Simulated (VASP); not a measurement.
# Nb (Im-3m) in VASP: single point with r2SCAN

Aim: the single point of Nb with r2SCAN.

Everything below comes from runs of VASP 6.6.1. Logs are shortened: lines on timing, memory, paths and dates and some standing lists are left out, and cuts for length are marked.

## 1. The cell of the first run

It takes space group Im-3m (No. 229, cubic). The conventional cell has a = 3.312 Å, b = 3.312 Å, c = 3.312 Å, α = 90.00°, β = 90.00°, γ = 90.00°. Within 3.8 Å of Nb (site symmetry m-3m) lie 14 Nb at 2.87 to 3.31 Å.

## 2. Single point, r2SCAN

POSCAR reads:

```
Nb
1.0
   -1.6559165522      1.6559165522      1.6559165522
    1.6559165522     -1.6559165522      1.6559165522
    1.6559165522      1.6559165522     -1.6559165522
Nb
1
Direct
    0.0000000000      0.0000000000      0.0000000000
```

INCAR.step1 reads:

```
PREC = Accurate
ENCUT = 550
ISMEAR = -1
SIGMA = 0.02
LREAL = F
LASPH = T
NELM = 120
NBANDS = 12
GGA = PE
ALGO = Normal
EDIFF = 1E-5
LWAVE = T
LCHARG = F
GGA_COMPAT = F
```

INCAR.step2 reads:

```
PREC = Accurate
ENCUT = 550
EDIFF = 1E-6
ISMEAR = -1
SIGMA = 0.02
LREAL = F
LASPH = T
NELM = 120
ALGO = Normal
ISIF = 2
LWAVE = F
LCHARG = T
METAGGA = R2SCAN
LMIXTAU = T
LELF = T
LVHAR = T
NBANDS = 12
ISTART = 1
GGA_COMPAT = F
```

KPOINTS reads:

```
regular mesh
0
Gamma
  7 7 7
```

Potentials or basis: VASP PAW PBE potentials, release 64 (Nb_sv).

Launch:

```console
$ cat potpaw_PBE.64/Nb_sv/POTCAR > POTCAR
$ cp INCAR.step1 INCAR
$ mpirun -np 1 vasp_std > vasp.out
$ cp INCAR.step2 INCAR
$ mpirun -np 1 vasp_std > vasp.out
```

OUTCAR:

```text
PREC = Accurate
   ENCUT = 550
   EDIFF = 1E-6
   ISMEAR = -1
   LREAL = F
   LASPH = T
   NELM = 120
   ISIF = 2
   METAGGA = R2SCAN
   ISTART = 1

 ion  position               nearest neighbor table
   1  0.000  0.000  0.000-

  LATTYP: Found a body centered cubic cell.
 ALAT       =     3.3118331044

  Lattice vectors:

 A1 = (  -1.6559165522,   1.6559165522,   1.6559165522)
 A2 = (   1.6559165522,  -1.6559165522,   1.6559165522)
 A3 = (   1.6559165522,   1.6559165522,  -1.6559165522)

Analysis of symmetry for initial positions (statically):
=====================================================================
 Subroutine PRICEL returns:
 Original cell was already a primitive cell.

 Routine SETGRP: Setting up the symmetry group for a
 body centered cubic supercell.

 Subroutine GETGRP returns: Found 48 space group operations
 (whereof 48 operations were pure point group operations)
 out of a pool of 48 trial point group operations.

The static configuration has the point symmetry O_h .

Analysis of symmetry for dynamics (positions and initial velocities):
=====================================================================
 Subroutine PRICEL returns:
 Original cell was already a primitive cell.

 Routine SETGRP: Setting up the symmetry group for a
 body centered cubic supercell.

 Subroutine GETGRP returns: Found 48 space group operations
 (whereof 48 operations were pure point group operations)
 out of a pool of 48 trial point group operations.

The dynamic configuration has the point symmetry O_h .

 Subroutine INISYM returns: Found 48 space group operations
 (whereof 48 operations are pure point group operations),
 and found     1 'primitive' translations

----------------------------------------------------------------------------------------

                                     Primitive cell

  volume of cell :      18.1625

  direct lattice vectors                    reciprocal lattice vectors
    -1.655916552  1.655916552  1.655916552     0.000000000  0.301947583  0.301947583
     1.655916552 -1.655916552  1.655916552     0.301947583  0.000000000  0.301947583
     1.655916552  1.655916552 -1.655916552     0.301947583  0.301947583  0.000000000

  length of vectors
     2.868131602  2.868131602  2.868131602     0.427018367  0.427018367  0.427018367

  position of ions in fractional coordinates (direct lattice)
     0.000000000  0.000000000  0.000000000

  ion indices of the primitive-cell ions
   primitive index   ion index
                 1           1

----------------------------------------------------------------------------------------

 KPOINTS: regular mesh

Automatic generation of k-mesh.
 Grid dimensions read from file:
 generate k-points for:    7    7    7

 Generating k-lattice:

  Cartesian coordinates                     Fractional coordinates (reciprocal lattice)
     0.000000000  0.043135369  0.043135369     0.142857143  0.000000000  0.000000000
     0.043135369  0.000000000  0.043135369     0.000000000  0.142857143  0.000000000
     0.043135369  0.043135369  0.000000000     0.000000000  0.000000000  0.142857143

  Length of vectors
     0.061002624  0.061002624  0.061002624

  Shift w.r.t. Gamma in fractional coordinates (k-lattice)
     0.000000000  0.000000000  0.000000000

 Subroutine IBZKPT returns following result:
 ===========================================

 Found     20 irreducible k-points:

 Following reciprocal coordinates:
            Coordinates               Weight
  0.000000  0.000000  0.000000      1.000000
  0.142857  0.000000  0.000000     12.000000
  0.285714  0.000000  0.000000     12.000000
  0.428571  0.000000  0.000000     12.000000
  0.142857  0.142857  0.000000     24.000000
  0.285714  0.142857  0.000000     48.000000
[... 12 lines left out ...]
 -0.428571 -0.428571  0.285714      8.000000
 -0.428571  0.428571  0.428571      6.000000
   k-points           NKPTS =     20   k-points in BZ     NKDIM =     20   number of bands    NBANDS=     12
   number of dos      NEDOS =    301   number of ions     NIONS =      1
   total plane-waves  NPLWV =  13824
   dimension x,y,z NGX =    24 NGY =   24 NGZ =   24
   dimension x,y,z NGXF=    48 NGYF=   48 NGZF=   48
   ions per type =               1
   NGX,Y,Z   is equivalent  to a cutoff of  13.91, 13.91, 13.91 a.u.
   NGXF,Y,Z  is equivalent  to a cutoff of  27.82, 27.82, 27.82 a.u.
 SYSTEM =  unknown system
   PREC   = accura    normal or accurate (medium, high low for compatibility)
   ISTART =      1    job   : 0-new  1-cont  2-samecut
   ICHARG =      0    charge: 1-file 2-atom 10-const
   ISPIN  =      1    spin polarized calculation?
   LNONCOLLINEAR =      F non collinear calculations
   LSORBIT =      F    spin-orbit coupling
   LASPH  =      T    aspherical Exc in radial PAW
   ENCUT  =  550.0 eV  40.42 Ry    6.36 a.u.   5.48  5.48  5.48*2*pi/ulx,y,z
   NELM   =    120;   NELMIN=  2; NELMDL=  0     # of ELM steps
   EDIFF  = 0.1E-05   stopping-criterion for ELM
   LREAL  =      F    real-space projection
   EDIFFG = 0.1E-04   stopping-criterion for IOM
   NSW    =      0    number of steps for IOM
   IBRION =     -1    ionic relax: 0-MD 1-quasi-New 2-CG
   NFREE  =      0    steps in history (QN), initial steepest desc. (CG)
   ISIF   =      2    stress and relaxation
   ISYM   =      2    0-nonsym 1-usesym 2-fastsym
   POTIM  = 0.5000    time-step for ionic-motion
   TEBEG  =    0.0;   TEEND  =   0.0 temperature during run
   PSTRESS=    0.0 pullay stress
   NELECT =      13.0000    total number of electrons
   NUPDOWN=      -1.0000    fix difference up-down
   EMIN   =  10.00;   EMAX   =-10.00  energy-range for DOS
   EFERMI =   0.00;   METHOD = LEGACY
   ISMEAR =    -1;   SIGMA  =   0.02  broadening in eV -4-tet -1-fermi 0-gaus
   EFERMI_NEDOS =   21; number of points for ismear=-14 and -15
   IALGO  =     38    algorithm
   IMIX   =      4    mixing-type and parameters
     AMIX     =   0.40;   BMIX     =  1.00
     AMIX_MAG =   1.60;   BMIX_MAG =  1.00
  volume/ion in A,a.u.               =      18.16       122.57
  Fermi-wavevector in a.u.,A,eV,Ry     =   1.464415  2.767343 29.177848  2.144511
  Thomas-Fermi vector in A             =   2.580394
   LORBIT       =      0    0 simple, 1 ext, 2 COOP (PROOUT), +10 PAW based schemes
   METAGGA = R2SCAN    functional components
   LHFCALC =     F    Hartree Fock is set to
   AEXX    =    0.0000 exact exchange contribution
   IVDW    =     0    specifies the selected vdW correction
   LEPSILON=     F    determine dielectric tensor
   LRPA    =     F    only Hartree local field effects (RPA)
 non-spin polarized calculation
  energy-cutoff  :      550.00
  volume of cell :       18.16
 maximum number of plane-waves:       555
 NGX is ok and might be reduce to    24

 number of electron      13.0000000 magnetization

 Free energy of the ion-electron system (eV)
  ---------------------------------------------------
  ext. energy  EPLUGINS =         0.00000000
  ---------------------------------------------------
  free energy    TOTEN  =       -24.81882933 eV

  energy without entropy =      -24.81381851  energy(sigma->0) =      -24.81632392

 E-fermi :  10.8900     XC(G=0): -13.5821

 val. band max:       10.8742727416   @ k =   0.2857   0.1429   0.0000
 cond. band min:      10.9608027023   @ k =   0.1429   0.0000   0.0000
 fundamental gap:      0.0865299608
 Fermi energy:        10.8900208525

 k-point     1 :       0.0000    0.0000    0.0000
  band No.  band energies     occupation
      1     -45.1865      2.00000
      2     -19.7417      2.00000
      3     -19.7417      2.00000
      4     -19.7417      2.00000
      5       4.7427      2.00000
      6      11.4542      0.00000
      7      11.4542      0.00000
      8      11.4542      0.00000
      9      14.5334      0.00000
     10      14.5334      0.00000
     11      25.8697      0.00000
     12      25.8697      0.00000

 k-point     2 :       0.1429    0.0000    0.0000
  band No.  band energies     occupation
      1     -45.1386      2.00000
      2     -20.0240      2.00000
      3     -19.8270      2.00000
      4     -19.7441      2.00000
      5       5.5678      2.00000
      6      10.9608      0.05644
      7      11.2525      0.00000
      8      12.2689      0.00000
      9      13.9818      0.00000
     10      14.5482      0.00000
     11      26.3955      0.00000
     12      27.3309      0.00000

 k-point     3 :       0.2857    0.0000    0.0000
  band No.  band energies     occupation
      1     -45.0293      2.00000
      2     -20.6269      2.00000
      3     -20.0141      2.00000
      4     -19.7498      2.00000
      5       7.0765      2.00000
      6      10.0331      2.00000
      7      10.9872      0.01539
      8      14.1020      0.00000
      9      14.4824      0.00000
     10      14.7648      0.00000
     11      25.4769      0.00000
     12      26.9663      0.00000
[... 226 lines left out ...]
 k-point    19 :      -0.4286   -0.4286    0.2857
  band No.  band energies     occupation
      1     -44.7955      2.00000
      2     -20.7328      2.00000
      3     -20.7328      2.00000
      4     -20.3821      2.00000
      5       8.0265      2.00000
      6       8.0265      2.00000
      7      12.6387      0.00000
      8      15.7294      0.00000
      9      15.7294      0.00000
     10      21.8704      0.00000
     11      21.8704      0.00000
     12      22.0624      0.00000

 k-point    20 :      -0.4286    0.4286    0.4286
  band No.  band energies     occupation
      1     -44.7656      2.00000
      2     -20.7028      2.00000
      3     -20.6491      2.00000
      4     -20.6491      2.00000
      5       7.4042      2.00000
      6       7.5222      2.00000
      7      15.5410      0.00000
      8      15.5410      0.00000
      9      16.4131      0.00000
     10      19.4438      0.00000
     11      22.2008      0.00000
     12      22.2008      0.00000

------------------------ aborting loop because EDIFF is reached ----------------------------------------

  FORCE on cell =-STRESS in cart. coord.  units (eV):
  Direction    XX          YY          ZZ          XY          YZ          ZX
  --------------------------------------------------------------------------------------
  -------------------------------------------------------------------------------------
  Total       -0.0152003     -0.0152003     -0.0152003     -0.0000000     -0.0000000     -0.0000000
  in kB       -1.3408692     -1.3408692     -1.3408692     -0.0000000     -0.0000000     -0.0000000
  external PRESSURE =      -1.3408692 kB  Pullay stress =       0.0000000 kB

 VOLUME and BASIS-vectors are now :
 -----------------------------------------------------------------------------
  energy-cutoff  :      550.00
  volume of cell :       18.16
      direct lattice vectors                 reciprocal lattice vectors
    -1.655916552  1.655916552  1.655916552     0.000000000  0.301947583  0.301947583
     1.655916552 -1.655916552  1.655916552     0.301947583  0.000000000  0.301947583
     1.655916552  1.655916552 -1.655916552     0.301947583  0.301947583  0.000000000

 POSITION                                       TOTAL-FORCE (eV/Angst)
 -----------------------------------------------------------------------------------
      0.00000      0.00000      0.00000         0.000000     -0.000000      0.000000
 -----------------------------------------------------------------------------------
    total drift:                                0.000000      0.000000     -0.000000

  FREE ENERGIE OF THE ION-ELECTRON SYSTEM (eV)
  ---------------------------------------------------
  free  energy   TOTEN  =       -24.8188293342 eV

  energy  without entropy=      -24.8138185074  energy(sigma->0) =      -24.81632392
```

Run time: 20 s. Hardware: 1 thread of Intel Xeon 8481C, shared host; peak memory 0.14 GiB.

What came out:

```
Free energy            : -24.8188 eV
Pressure               : -0.1 GPa
Band gap on the k mesh : zero (an odd number of electrons rules out a gap without spin polarisation)
```

Caveat: the k points lie up to 0.38 Å⁻¹ apart, too coarse for converged energies and pressures of a metal; the PAW data sets were made with another functional, which shifts forces and pressure a little.

The gap in the log of VASP goes by the Fermi energy; the results here count the filled bands.